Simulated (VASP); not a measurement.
ScBSb3: relaxation of cell and atoms with PBE

Crystal: ScBSb3.

```
Sc B Sb
1.0
     4.84222    0.00000    0.00000
     0.00000    4.84222    0.00000
     0.00000    0.00000    4.84222
Sc B Sb
1 1 3
Direct
  0.00000 0.00000 0.00000
  0.50000 0.50000 0.50000
  0.50000 0.00000 0.00000
  0.00000 0.50000 0.00000
  0.00000 0.00000 0.50000
```

The cell was generated, and may not be a known phase.

- Program: VASP 6.6.1
- Task: relaxation of cell and atoms
- Functional: PBE
- Potentials or basis: VASP PAW PBE potentials, release 64 (Sc_sv, B, Sb)
- Cutoff: 500 eV
- k mesh: 4 × 4 × 4
- Occupations: gaussian, width 0.2 eV
- Spin: no spin polarisation
- Dipole correction: no
- Further INCAR settings: ALGO = Normal; EDIFF = 1e-07; IBRION = 2; EDIFFG = -0.08; NSW = 36; ISIF = 3

```json
{"Relaxed volume": "31.84 Å³/atom", "Relaxed cell": "a = 5.420 Å, b = 5.420 Å, c = 5.420 Å, α = 90.00°, β = 90.00°, γ = 90.00°", "Space group after relaxing (to 0.1 Å)": "Pm-3m (No. 221)", "Energy gained by relaxing": "553.2 meV/atom", "Ionic steps": "3", "Pressure after relaxing": "0.3 GPa", "Band gap on the k mesh": "zero (an odd number of electrons rules out a gap without spin polarisation)"}
```

Step by step:
```
step  energy change (eV)  largest force (eV/Å)  pressure (GPa)  volume (Å³)
   1              0.0000                0.0000           25.22       113.54
   2             -2.4827                0.0000           -3.62       182.99
   3             -2.7660                0.0000            0.31       159.21
```

Final structure:
```yaml
crystal:
  lattice:
    - [5.41987, 0.00000, 0.00000]
    - [0.00000, 5.41987, 0.00000]
    - [0.00000, 0.00000, 5.41987]
  atoms:
    - { symbol: Sc, position: [0.00000, 0.00000, 0.00000] }
    - { symbol: B, position: [0.50000, 0.50000, 0.50000] }
    - { symbol: Sb, position: [0.50000, 0.00000, 0.00000] }
    - { symbol: Sb, position: [0.00000, 0.50000, 0.00000] }
    - { symbol: Sb, position: [0.00000, 0.00000, 0.50000] }
```

Levels at points of the mesh, in eV from the Fermi level:
```csv
k point,band 11,band 12,band 13,band 14,band 15,band 16,band 17,band 18
"(0.00, 0.00, 0.00)",-2.76,0.47,0.47,0.47,0.60,0.60,0.60,1.50
"(0.50, 0.00, 0.00)",-1.99,-1.53,-1.53,-0.30,-0.16,0.48,1.31,1.31
"(0.50, 0.50, 0.00)",-1.25,-1.15,-1.15,-1.14,-1.14,-1.08,0.38,1.86
"(0.50, 0.50, 0.50)",-3.21,-3.21,-1.23,-1.23,1.38,1.38,1.38,2.37
```

Run time: 3.4 min on 1 thread of Intel Xeon 8481C, with other jobs on the host, peak memory 0.22 GiB.

Caveat: the volume moved by over 15 % at a fixed basis, so the end points are rough; spin-orbit coupling is left out, which moves the levels of the heavy elements; an odd number of electrons without spin polarisation forces a metal; a magnetic or distorted state may lie lower.
